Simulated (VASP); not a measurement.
# BN (Fmm2) in VASP: a series of runs, part 2 of 2

VASP 6.6.1.

### 4 Single point, r2SCAN (uniaxial strain along a: +4.5 %, then relaxed in part)

File POSCAR:

```
BN
1.0
    2.6141683730      0.0000000000      0.0000000000
    0.0000000000      6.8984219782      0.0000000000
    0.0000000000      0.0000000000      4.2892941330
B N
4 4
Direct
    0.5000000000      0.0000000000      0.5015833403
    0.5000000000      0.5000000000      0.0015833403
    0.0000000000      0.0000000000      0.0015833403
    0.0000000000      0.5000000000      0.5015833403
    0.5000000000      0.0000000000      0.1651166497
    0.5000000000      0.5000000000      0.6651166497
    0.0000000000      0.0000000000      0.6651166497
    0.0000000000      0.5000000000      0.1651166497
```

File INCAR.step1:

```
SYSTEM = BN
  PREC = Accurate
  ENCUT = 660
  ISMEAR = 0
  SIGMA = 0.02
  LREAL = .FALSE.
  LASPH = .TRUE.
  NELM = 120
  NBANDS = 26
  GGA = PE
  ALGO = Normal
  EDIFF = 1E-5
  LWAVE = .TRUE.
  LCHARG = .FALSE.
  GGA_COMPAT = .FALSE.
```

File INCAR.step2:

```
SYSTEM = BN
  PREC = Accurate
  ENCUT = 660
  EDIFF = 1E-6
  ISMEAR = 0
  SIGMA = 0.02
  LREAL = .FALSE.
  LASPH = .TRUE.
  NELM = 120
  ALGO = Normal
  ISIF = 2
  LWAVE = .FALSE.
  LCHARG = .FALSE.
  METAGGA = R2SCAN
  LMIXTAU = .TRUE.
  NBANDS = 26
  ISTART = 1
  GGA_COMPAT = .FALSE.
```

File KPOINTS:

```
Automatic mesh
0
G
  10 4 6
  0 0 0
```

Potentials or basis: VASP PAW PBE potentials, release 64 (B, N).

Command:

```console
> cat potpaw_PBE.64/B/POTCAR potpaw_PBE.64/N/POTCAR > POTCAR
> cp INCAR.step1 INCAR
> mpirun -np 1 vasp_std > vasp.out
> cp INCAR.step2 INCAR
> mpirun -np 1 vasp_std > vasp.out
```

OUTCAR:

```text
SYSTEM = BN
   PREC = Accurate
   ENCUT = 660
   EDIFF = 1E-6
   ISMEAR = 0
   LREAL = .FALSE.
   LASPH = .TRUE.
   NELM = 120
   ISIF = 2
   METAGGA = R2SCAN
   ISTART = 1

 ion  position               nearest neighbor table
   1  0.500  0.000  0.502-   5 1.44   7 1.48   7 1.48
   2  0.500  0.500  0.002-   6 1.44   8 1.48   8 1.48
   3  0.000  0.000  0.002-   7 1.44   5 1.48   5 1.48
   4  0.000  0.500  0.502-   8 1.44   6 1.48   6 1.48
   5  0.500  0.000  0.165-   1 1.44   3 1.48   3 1.48
   6  0.500  0.500  0.665-   2 1.44   4 1.48   4 1.48
   7  0.000  0.000  0.665-   3 1.44   1 1.48   1 1.48
   8  0.000  0.500  0.165-   4 1.44   2 1.48   2 1.48
[... 922 lines left out ...]
  Total      -15.9967488     -0.0812398      0.3024432      0.0000000      0.0000000      0.0000000
  in kB     -331.3394640     -1.6827142      6.2644829      0.0000000      0.0000000      0.0000000
  external PRESSURE =    -108.9192318 kB  Pullay stress =       0.0000000 kB

 VOLUME and BASIS-vectors are now :
 -----------------------------------------------------------------------------
  energy-cutoff  :      660.00
  volume of cell :       77.35
      direct lattice vectors                 reciprocal lattice vectors
     2.614168373  0.000000000  0.000000000     0.382530831  0.000000000  0.000000000
     0.000000000  6.898421978  0.000000000     0.000000000  0.144960689  0.000000000
     0.000000000  0.000000000  4.289294133     0.000000000  0.000000000  0.233138593

 POSITION                                       TOTAL-FORCE (eV/Angst)
 -----------------------------------------------------------------------------------
      1.30708      0.00000      2.15144        -0.000000     -0.000000      0.005215
      1.30708      3.44921      0.00679        -0.000000     -0.000000      0.005215
      0.00000      0.00000      0.00679         0.000000     -0.000000      0.005215
      0.00000      3.44921      2.15144        -0.000000     -0.000000      0.005215
      1.30708      0.00000      0.70823         0.000000      0.000000     -0.005215
      1.30708      3.44921      2.85288        -0.000000     -0.000000     -0.005215
      0.00000      0.00000      2.85288         0.000000     -0.000000     -0.005215
      0.00000      3.44921      0.70823         0.000000     -0.000000     -0.005215
 -----------------------------------------------------------------------------------
    total drift:                                0.000000      0.000000     -0.001501

  FREE ENERGIE OF THE ION-ELECTRON SYSTEM (eV)
  ---------------------------------------------------
  free  energy   TOTEN  =       -76.8401460972 eV

  energy  without entropy=      -76.8401460972  energy(sigma->0) =      -76.84014610
```

OUTCAR.step1:

```text
SYSTEM = BN
   PREC = Accurate
   ENCUT = 660
   ISMEAR = 0
   LREAL = .FALSE.
   LASPH = .TRUE.
   NELM = 120
[... 954 lines left out ...]
      1.30708      3.44921      2.85288         0.000000     -0.000000     -0.052755
      0.00000      0.00000      2.85288        -0.000000     -0.000000     -0.052755
      0.00000      3.44921      0.70823         0.000000      0.000000     -0.052755
 -----------------------------------------------------------------------------------
    total drift:                                0.000000      0.000000     -0.002067

  FREE ENERGIE OF THE ION-ELECTRON SYSTEM (eV)
  ---------------------------------------------------
  free  energy   TOTEN  =       -70.0849420360 eV

  energy  without entropy=      -70.0849420360  energy(sigma->0) =      -70.08494204
```

OSZICAR.step1:

```text
N       E                     dE             d eps       ncg     rms          rms(c)
DAV:   1     0.156958489052E+03    0.15696E+03   -0.18393E+04  3744   0.139E+03
DAV:   2    -0.646107966444E+02   -0.22157E+03   -0.20477E+03  4944   0.311E+02
DAV:   3    -0.765687353673E+02   -0.11958E+02   -0.11865E+02  5108   0.726E+01
DAV:   4    -0.767173582284E+02   -0.14862E+00   -0.14845E+00  4768   0.835E+00
DAV:   5    -0.767197026645E+02   -0.23444E-02   -0.23433E-02  4942   0.103E+00    0.153E+01
DAV:   6    -0.706980531167E+02    0.60216E+01   -0.14335E+01  4536   0.234E+01    0.672E+00
DAV:   7    -0.702424859849E+02    0.45557E+00   -0.96035E-01  4774   0.614E+00    0.431E+00
DAV:   8    -0.700944929457E+02    0.14799E+00   -0.59154E-01  4704   0.404E+00    0.719E-01
DAV:   9    -0.700828247057E+02    0.11668E-01   -0.38737E-02  4688   0.129E+00    0.258E-01
DAV:  10    -0.700846795517E+02   -0.18548E-02   -0.31026E-03  4614   0.321E-01    0.636E-02
DAV:  11    -0.700848868642E+02   -0.20731E-03   -0.24453E-04  4762   0.106E-01    0.288E-02
DAV:  12    -0.700849410269E+02   -0.54163E-04   -0.76506E-05  4216   0.505E-02    0.540E-03
DAV:  13    -0.700849420360E+02   -0.10091E-05   -0.28343E-06  3636   0.119E-02
   1 F= -.70084942E+02 E0= -.70084942E+02  d E =-.179008E-23
```

It took 20 min on 1 thread of Oxide Virtual Turin-like, shared host; peak memory 0.29 GiB.

What came out:

```
Free energy            : -76.8401 eV
Pressure               : -10.9 GPa
Largest force          : 0.005 eV/Å
Band gap on the k mesh : 4.36 eV
```

Forces on the atoms (eV/Å):
```
B    0.000  0.000  0.005
B    0.000  0.000  0.005
B    0.000  0.000  0.005
B    0.000  0.000  0.005
N    0.000  0.000 -0.005
N    0.000  0.000 -0.005
N    0.000  0.000 -0.005
N    0.000  0.000 -0.005
```

Stress tensor (GPa, compression positive):
```
-33.13   0.00   0.00
  0.00  -0.17   0.00
  0.00   0.00   0.63
```

Caveat: the cell differs from its parent crystal (uniaxial strain along a: +4.5 %, then relaxed in part); the stress differs along the axes, from -33 to 1 GPa; the PAW data sets were made with another functional, which shifts forces and pressure a little.

### 5 Single point, r2SCAN

This run uses another cell than the first one, of 9.67 Å³/atom.

POSCAR is that of step 4.

File INCAR.step1:

```
ALGO = Normal
EDIFF = 1E-5
ENCUT = 660
GGA = PE
GGA_COMPAT = False
ISMEAR = 0
LASPH = True
LCHARG = False
LREAL = False
LWAVE = True
NBANDS = 26
NELM = 120
PREC = Accurate
SIGMA = 0.02
```

File INCAR.step2:

```
ALGO = Normal
EDIFF = 1E-6
ENCUT = 660
GGA_COMPAT = False
ISIF = 2
ISMEAR = 0
ISTART = 1
LASPH = True
LCHARG = False
LMIXTAU = True
LREAL = False
LWAVE = False
METAGGA = R2SCAN
NBANDS = 26
NELM = 120
PREC = Accurate
SIGMA = 0.02
```

File KPOINTS:

```
k-points
0
Gamma
  10 4 6
```

Command:

```console
> cat potpaw_PBE.64/B/POTCAR potpaw_PBE.64/N/POTCAR > POTCAR
> cp INCAR.step1 INCAR
> mpirun -np 1 vasp_std > vasp.out
> cp INCAR.step2 INCAR
> mpirun -np 1 vasp_std > vasp.out
```

Run time: 20 min. Hardware: 1 thread of Oxide Virtual Turin-like, shared host; peak memory 0.29 GiB.

The run converged. Its results:

```
Free energy            : -76.8401 eV
Pressure               : -10.9 GPa
Largest force          : 0.005 eV/Å
Band gap on the k mesh : 4.36 eV
```

Forces on the atoms (eV/Å):
```
B    0.000  0.000  0.005
B    0.000  0.000  0.005
B    0.000  0.000  0.005
B    0.000  0.000  0.005
N    0.000  0.000 -0.005
N    0.000  0.000 -0.005
N    0.000  0.000 -0.005
N    0.000  0.000 -0.005
```

Stress tensor (GPa, compression positive):
```
-33.13   0.00   0.00
  0.00  -0.17   0.00
  0.00   0.00   0.63
```

Levels at points of the mesh, in eV from the valence-band top:
```csv
k point,band 14,band 15,band 16,band 17,band 18,band 19
"(0.00, 0.00, 0.00)",-1.36,-1.29,-0.27,4.36,5.14,6.47
"(0.50, 0.00, 0.00)",-1.94,-0.94,-0.94,5.96,5.96,6.37
"(0.00, 0.50, 0.00)",-1.36,-0.80,-0.80,5.24,5.24,7.35
"(0.50, 0.50, 0.00)",-1.45,-1.45,-1.45,6.04,6.04,6.04
"(0.00, 0.00, 0.50)",-3.63,-2.82,-2.82,6.97,6.97,8.70
"(0.50, 0.00, 0.50)",-1.26,-1.26,-1.26,5.16,5.16,5.16
"(0.00, 0.50, 0.50)",-3.66,-3.66,-3.66,8.18,8.18,8.18
"(0.50, 0.50, 0.50)",-1.21,-1.21,-1.21,4.91,4.91,4.91
```

Caveat: the stress differs along the axes, from -33 to 1 GPa; the PAW data sets were made with another functional, which shifts forces and pressure a little. A k mesh can miss the band edges.

### 6 Overview

```csv
cell,gap on the mesh (eV),pressure (GPa),largest force (eV/Å)
"a = 2.577, b = 6.919, c = 4.302 Å, 8 atoms, atomic positions A",4.35,-7.4,-
"a = 2.614, b = 6.886, c = 4.280 Å, 8 atoms, atomic positions A",4.33,-10.1,0.18
"a = 2.614, b = 6.898, c = 4.289 Å, 8 atoms, atomic positions B",4.36,-10.9,0.01
```

Alike in all rows: task single point; level r2SCAN; potentials or basis VASP PAW PBE potentials, release 64 (B, N); no spin polarisation; k mesh 10 × 4 × 6; cutoff (eV) 660; smearing gaussian 0.02 eV.

Caveats: the PAW data sets were made with another functional, which shifts forces and pressure a little; the stress differs along the axes, from -23 to 1 GPa (at least some runs); the stress differs along the axes, from -33 to 3 GPa (at least some runs); the stress differs along the axes, from -33 to 1 GPa (at least some runs).

Absolute energies hang on the potentials; compare differences alone.
